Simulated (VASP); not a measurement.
# Te (Fd-3m) in VASP: further runs

Runs on Te. Level: r2SCAN. Tasks: single point.

Program: VASP 6.6.1. These are calculated values, not measurements. Logs are shortened: lines on timing, memory, paths and dates and some standing lists are left out, and cuts for length are marked.

### 1 The cell of the first run

The structure is cubic, space group Fd-3m (No. 227). Conventional cell: a = 7.239 Å, b = 7.239 Å, c = 7.239 Å, α = 90.00°, β = 90.00°, γ = 90.00°. Te (site symmetry -43m) has 4 Te at 3.13 Å within 4.1 Å.

This isn't the form of Te at room conditions, which is trigonal, of chains.

### 2 Single point, r2SCAN (47.41 Å³/atom)

Input file POSCAR:

```
Te
1.0
    0.0000000000      3.6193990709      3.6193990709
    3.6193990709      0.0000000000      3.6193990709
    3.6193990709      3.6193990709      0.0000000000
Te
2
Direct
    0.1250000000      0.1250000000      0.1250000000
    0.8750000000      0.8750000000      0.8750000000
```

Input file INCAR.step1:

```
SYSTEM = Te
ALGO = Normal ; EDIFF = 1E-4
ENCUT = 520 ; GGA = PE
ISMEAR = -1 ; LASPH = .True.
LCHARG = .False. ; LREAL = .False.
LWAVE = .True. ; NBANDS = 13
NELM = 60 ; PREC = Accurate
SIGMA = 0.1
```

Input file INCAR.step2:

```
SYSTEM = Te
ALGO = Normal ; EDIFF = 1E-6
ENCUT = 520 ; ISIF = 2
ISMEAR = -1 ; ISTART = 1
LASPH = .True. ; LCHARG = .False.
LMIXTAU = .True. ; LREAL = .False.
LWAVE = .False. ; METAGGA = R2SCAN
NBANDS = 13 ; NELM = 60
PREC = Accurate ; SIGMA = 0.1
```

Input file KPOINTS:

```
k-points
0
Gamma
  9 9 9
  0 0 0
```

Potentials or basis: VASP PAW PBE potentials, release 64 (Te).

Launch:

```sh
> cat potpaw_PBE.64/Te/POTCAR > POTCAR
> cp INCAR.step1 INCAR
> mpirun -np 1 vasp_std > vasp.out
> cp INCAR.step2 INCAR
> mpirun -np 1 vasp_std > vasp.out
```

OUTCAR:

```text
SYSTEM = Te
   EDIFF = 1E-6
   ENCUT = 520
   ISIF = 2
   ISMEAR = -1
   ISTART = 1
   LASPH = .True.
   LREAL = .False.
   METAGGA = R2SCAN
   NELM = 60
   PREC = Accurate

 ion  position               nearest neighbor table
   1  0.125  0.125  0.125-   2 3.13   2 3.13   2 3.13   2 3.13
   2  0.875  0.875  0.875-   1 3.13   1 3.13   1 3.13   1 3.13

  LATTYP: Found a face centered cubic cell.
 ALAT       =     7.2387981418

  Lattice vectors:

 A1 = (   0.0000000000,   3.6193990709,   3.6193990709)
 A2 = (   3.6193990709,   0.0000000000,   3.6193990709)
 A3 = (   3.6193990709,   3.6193990709,   0.0000000000)

Analysis of symmetry for initial positions (statically):
=====================================================================
 Subroutine PRICEL returns:
 Original cell was already a primitive cell.

 Routine SETGRP: Setting up the symmetry group for a
 face centered cubic supercell.

 Subroutine GETGRP returns: Found 48 space group operations
 (whereof 12 operations were pure point group operations)
 out of a pool of 48 trial point group operations.

The static configuration has the point symmetry D_3d.
 The point group associated with its full space group is O_h .

Analysis of symmetry for dynamics (positions and initial velocities):
=====================================================================
 Subroutine PRICEL returns:
 Original cell was already a primitive cell.

 Routine SETGRP: Setting up the symmetry group for a
 face centered cubic supercell.

 Subroutine GETGRP returns: Found 48 space group operations
 (whereof 12 operations were pure point group operations)
 out of a pool of 48 trial point group operations.

The dynamic configuration has the point symmetry D_3d.
 The point group associated with its full space group is O_h .

 Subroutine INISYM returns: Found 48 space group operations
 (whereof 12 operations are pure point group operations),
 and found     1 'primitive' translations

----------------------------------------------------------------------------------------

                                     Primitive cell

  volume of cell :      94.8286

  direct lattice vectors                    reciprocal lattice vectors
     0.000000000  3.619399071  3.619399071    -0.138144479  0.138144479  0.138144479
     3.619399071  0.000000000  3.619399071     0.138144479 -0.138144479  0.138144479
     3.619399071  3.619399071  0.000000000     0.138144479  0.138144479 -0.138144479

  length of vectors
     5.118603254  5.118603254  5.118603254     0.239273257  0.239273257  0.239273257

  position of ions in fractional coordinates (direct lattice)
     0.125000000  0.125000000  0.125000000
     0.875000000  0.875000000  0.875000000

  ion indices of the primitive-cell ions
   primitive index   ion index
                 1           1
                 2           2

----------------------------------------------------------------------------------------

 KPOINTS: k-points

Automatic generation of k-mesh.
 Grid dimensions read from file:
 generate k-points for:    9    9    9

 Generating k-lattice:

  Cartesian coordinates                     Fractional coordinates (reciprocal lattice)
    -0.015349387  0.015349387  0.015349387     0.111111111  0.000000000  0.000000000
     0.015349387 -0.015349387  0.015349387     0.000000000  0.111111111  0.000000000
     0.015349387  0.015349387 -0.015349387     0.000000000  0.000000000  0.111111111

  Length of vectors
     0.026585917  0.026585917  0.026585917

  Shift w.r.t. Gamma in fractional coordinates (k-lattice)
     0.000000000  0.000000000  0.000000000

 Subroutine IBZKPT returns following result:
 ===========================================

 Found     35 irreducible k-points:

 Following reciprocal coordinates:
            Coordinates               Weight
  0.000000  0.000000  0.000000      1.000000
  0.111111  0.000000  0.000000      8.000000
  0.222222  0.000000  0.000000      8.000000
  0.333333  0.000000  0.000000      8.000000
  0.444444  0.000000  0.000000      8.000000
  0.111111  0.111111  0.000000      6.000000
[... 16 lines left out ...]
 -0.333333  0.333333  0.000000     12.000000
  0.444444  0.444444  0.000000      6.000000
 [... further k-points ...]
   k-points           NKPTS =     35   k-points in BZ     NKDIM =     35   number of bands    NBANDS=     13
   number of dos      NEDOS =    301   number of ions     NIONS =      2
   total plane-waves  NPLWV =  64000
   dimension x,y,z NGX =    40 NGY =   40 NGZ =   40
   dimension x,y,z NGXF=    80 NGYF=   80 NGZF=   80
   ions per type =               2
   NGX,Y,Z   is equivalent  to a cutoff of  12.99, 12.99, 12.99 a.u.
   NGXF,Y,Z  is equivalent  to a cutoff of  25.98, 25.98, 25.98 a.u.
 SYSTEM =  Te
   PREC   = accura    normal or accurate (medium, high low for compatibility)
   ISTART =      1    job   : 0-new  1-cont  2-samecut
   ICHARG =      0    charge: 1-file 2-atom 10-const
   ISPIN  =      1    spin polarized calculation?
   LNONCOLLINEAR =      F non collinear calculations
   LSORBIT =      F    spin-orbit coupling
   LASPH  =      T    aspherical Exc in radial PAW
   ENCUT  =  520.0 eV  38.22 Ry    6.18 a.u.   9.52  9.52  9.52*2*pi/ulx,y,z
   NELM   =     60;   NELMIN=  2; NELMDL=  0     # of ELM steps
   EDIFF  = 0.1E-05   stopping-criterion for ELM
   LREAL  =      F    real-space projection
   EDIFFG = 0.1E-04   stopping-criterion for IOM
   NSW    =      0    number of steps for IOM
   IBRION =     -1    ionic relax: 0-MD 1-quasi-New 2-CG
   NFREE  =      0    steps in history (QN), initial steepest desc. (CG)
   ISIF   =      2    stress and relaxation
   ISYM   =      2    0-nonsym 1-usesym 2-fastsym
   POTIM  = 0.5000    time-step for ionic-motion
   TEBEG  =    0.0;   TEEND  =   0.0 temperature during run
   PSTRESS=    0.0 pullay stress
   NELECT =      12.0000    total number of electrons
   NUPDOWN=      -1.0000    fix difference up-down
   EMIN   =  10.00;   EMAX   =-10.00  energy-range for DOS
   EFERMI =   0.00;   METHOD = LEGACY
   ISMEAR =    -1;   SIGMA  =   0.10  broadening in eV -4-tet -1-fermi 0-gaus
   EFERMI_NEDOS =   21; number of points for ismear=-14 and -15
   IALGO  =     38    algorithm
   IMIX   =      4    mixing-type and parameters
     AMIX     =   0.40;   BMIX     =  1.00
     AMIX_MAG =   1.60;   BMIX_MAG =  1.00
  volume/ion in A,a.u.               =      47.41       319.97
  Fermi-wavevector in a.u.,A,eV,Ry     =   0.821906  1.553177  9.191135  0.675529
  Thomas-Fermi vector in A             =   1.933147
   LORBIT       =      0    0 simple, 1 ext, 2 COOP (PROOUT), +10 PAW based schemes
   METAGGA = R2SCAN    functional components
   LHFCALC =     F    Hartree Fock is set to
   AEXX    =    0.0000 exact exchange contribution
   IVDW    =     0    specifies the selected vdW correction
   LEPSILON=     F    determine dielectric tensor
   LRPA    =     F    only Hartree local field effects (RPA)
 non-spin polarized calculation
  energy-cutoff  :      520.00
  volume of cell :       94.83
 maximum number of plane-waves:      2637
 NGX is ok and might be reduce to    40

 number of electron      12.0000001 magnetization

 Free energy of the ion-electron system (eV)
  ---------------------------------------------------
  ext. energy  EPLUGINS =         0.00000000
  ---------------------------------------------------
  free energy    TOTEN  =       -49.78352954 eV

  energy without entropy =      -49.71695030  energy(sigma->0) =      -49.75023992

 E-fermi :   2.8936     XC(G=0):  -7.8906

 val. band max:        2.8723506784   @ k =   0.2222   0.0000   0.0000
 cond. band min:       2.9094701596   @ k =   0.2222   0.1111   0.0000
 fundamental gap:      0.0371194812
 Fermi energy:         2.8936399531

 k-point     1 :       0.0000    0.0000    0.0000
  band No.  band energies     occupation
      1     -10.4555      2.00000
      2      -6.0636      2.00000
      3      -0.1972      2.00000
      4      -0.1972      2.00000
      5      -0.1972      2.00000
      6       2.2116      1.99782
      7       2.2116      1.99782
      8       2.2116      1.99782
      9       6.8683      0.00000
     10       9.2779      0.00000
     11       9.2779      0.00000
     12      10.7433      0.00000
     13      10.7433      0.00000

 k-point     2 :       0.1111    0.0000    0.0000
  band No.  band energies     occupation
      1     -10.3877      2.00000
      2      -6.2412      2.00000
      3      -0.2893      2.00000
      4      -0.2893      2.00000
      5      -0.2197      2.00000
      6       2.3531      1.99106
      7       2.3531      1.99106
      8       2.3657      1.98986
      9       7.1748      0.00000
     10       9.0151      0.00000
     11       9.0151      0.00000
     12      10.4639      0.00000
     13      11.3233      0.00000

 k-point     3 :       0.2222    0.0000    0.0000
  band No.  band energies     occupation
      1     -10.1948      2.00000
      2      -6.6900      2.00000
      3      -0.4871      2.00000
      4      -0.4871      2.00000
      5      -0.3244      2.00000
      6       2.6688      1.80906
      7       2.6688      1.80906
      8       2.8724      1.10605
      9       7.8380      0.00000
     10       8.7882      0.00000
     11       8.7882      0.00000
     12      10.1703      0.00000
     13      12.4587      0.00000

 k-point     4 :       0.3333    0.0000    0.0000
  band No.  band energies     occupation
      1      -9.9187      2.00000
      2      -7.2265      2.00000
      3      -0.6718      2.00000
      4      -0.6718      2.00000
      5      -0.4785      2.00000
      6       2.9705      0.63336
      7       2.9705      0.63336
      8       3.6416      0.00113
      9       8.2639      0.00000
     10       8.9444      0.00000
     11       8.9444      0.00000
     12       9.9732      0.00000
     13      12.3162      0.00000

 k-point     5 :       0.4444    0.0000    0.0000
  band No.  band energies     occupation
      1      -9.6767      2.00000
      2      -7.6247      2.00000
      3      -0.7768      2.00000
      4      -0.7768      2.00000
      5      -0.5837      2.00000
      6       3.1388      0.15857
      7       3.1388      0.15857
      8       4.3067      0.00000
      9       8.4981      0.00000
     10       9.1023      0.00000
     11       9.4521      0.00000
     12       9.4521      0.00000
     13      11.1276      0.00000
[... 257 lines left out ...]
 k-point    22 :      -0.4444    0.3333    0.0000
  band No.  band energies     occupation
      1      -9.1050      2.00000
      2      -8.3540      2.00000
      3      -1.6623      2.00000
      4      -1.2563      2.00000
      5       1.0860      2.00000
      6       2.1627      1.99866
      7       4.3091      0.00000
      8       4.4140      0.00000
      9       7.6432      0.00000
     10       8.8250      0.00000
     11       9.7767      0.00000
     12      11.9552      0.00000
     13      12.0086      0.00000

 k-point    23 :      -0.3333    0.3333    0.0000
  band No.  band energies     occupation
      1      -9.2083      2.00000
      2      -8.2322      2.00000
      3      -1.7591      2.00000
      4      -1.1145      2.00000
      5       0.9229      2.00000
      6       2.7184      1.70459
      7       3.9523      0.00005
      8       4.2251      0.00000
      9       7.4585      0.00000
     10       9.0559      0.00000
     11       9.2917      0.00000
     12      11.9528      0.00000
     13      12.6265      0.00000

 k-point    24 :       0.4444    0.4444    0.0000
  band No.  band energies     occupation
      1      -9.0791      2.00000
      2      -8.3858      2.00000
      3      -1.3944      2.00000
      4      -1.3944      2.00000
      5       1.2247      2.00000
      6       1.3406      2.00000
      7       4.7228      0.00000
      8       4.7228      0.00000
      9       7.8424      0.00000
     10       8.7454      0.00000
     11      11.0373      0.00000
     12      11.0373      0.00000
     13      11.3497      0.00000

 [... further k-points ...]

------------------------ aborting loop because EDIFF is reached ----------------------------------------

  FORCE on cell =-STRESS in cart. coord.  units (eV):
  Direction    XX          YY          ZZ          XY          YZ          ZX
  --------------------------------------------------------------------------------------
  -------------------------------------------------------------------------------------
  Total       -0.6012266     -0.6012266     -0.6012266     -0.0000000      0.0000000      0.0000000
  in kB      -10.1580268    -10.1580268    -10.1580268     -0.0000000      0.0000000      0.0000000
  external PRESSURE =     -10.1580268 kB  Pullay stress =       0.0000000 kB

 VOLUME and BASIS-vectors are now :
 -----------------------------------------------------------------------------
  energy-cutoff  :      520.00
  volume of cell :       94.83
      direct lattice vectors                 reciprocal lattice vectors
     0.000000000  3.619399071  3.619399071    -0.138144479  0.138144479  0.138144479
     3.619399071  0.000000000  3.619399071     0.138144479 -0.138144479  0.138144479
     3.619399071  3.619399071  0.000000000     0.138144479  0.138144479 -0.138144479

 POSITION                                       TOTAL-FORCE (eV/Angst)
 -----------------------------------------------------------------------------------
      0.90485      0.90485      0.90485         0.000000      0.000000      0.000000
      6.33395      6.33395      6.33395        -0.000000     -0.000000     -0.000000
 -----------------------------------------------------------------------------------
    total drift:                                0.000000      0.000000     -0.000000

  FREE ENERGIE OF THE ION-ELECTRON SYSTEM (eV)
  ---------------------------------------------------
  free  energy   TOTEN  =       -49.7835295384 eV

  energy  without entropy=      -49.7169503038  energy(sigma->0) =      -49.75023992
```

Run time: 2.5 min. Hardware: 1 thread of AMD EPYC 7R13 (Zen 3), shared host; peak memory 0.23 GiB.

Results:

| Quantity | Value |
| --- | --- |
| Free energy | -49.7835 eV |
| Pressure | -1.0 GPa |
| Band gap on the k mesh | zero (bands 6 and 7 overlap by 0.93 eV) |

Caveat: the PAW data sets were made with another functional, which shifts forces and pressure a little; spin-orbit coupling is left out, which moves the levels of the heavy elements.

[end of part 1 of 2]

The gap in the log of VASP goes by the Fermi energy; the results here count the filled bands.